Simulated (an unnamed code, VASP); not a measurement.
**Two plane-wave programs on Ga2As**

```
Ga As
1.0
     4.37283    0.00000    0.00000
    -2.18641    3.78698    0.00000
     0.00000    0.00000    4.03272
Ga As
2 1
Direct
  0.66667 0.33333 0.00000
  0.33333 0.66667 0.50000
  0.00000 0.00000 0.50000
```

Alike in both runs: functional PBE; k mesh 12 × 12 × 12; occupations gaussian, width 0.1 eV; no spin polarisation.

The unnamed code relaxed the structure, and its values are those at the end. VASP's run is a single point on that final structure, the one shown.

```csv
,VASP,unnamed code
version,VASP 6.6.1,unnamed code
potentials or method,"VASP PAW PBE potentials, release 64 (Ga_d, As)","scalar-relativistic, plane waves, PAW"
plane-wave cutoff (eV),520,420
valence electrons in the cell,31,41
```

|  | VASP | unnamed code | unnamed code less VASP |
| --- | --- | --- | --- |
| gap on the k mesh at the Fermi level (eV) | none | none | - |
| pressure (GPa) | 0.1 | 0.0 | -0.05 |

A gap of «none» marks a metal or a gap that the smearing closes. VASP's potentials hold 31 valence electrons a cell and the unnamed code's 41, so a difference there can come from the potentials and not from the codes.

How long it took:

|  | unnamed code | VASP |
| --- | --- | --- |
| wall time | 43 s | not given |
| run on | 1 thread | 1 core |
| processor | AMD EPYC 9R45 (Zen 5) | Intel Xeon 6975P-C (Granite Rapids) |
| launch command | `dft run input.yaml --threads 1 --pin off --max-ram 2560MiB --backend cpu --events-out ev --progress --plain --runs-dir out` | `mpirun -np 1 vasp_std > vasp.out` |

Each time is that of a single run on a shared host, so it is rough. The unnamed code's time covers its whole relaxation, of 5 steps. The unnamed code was a development build. These times show the scale of the cost.
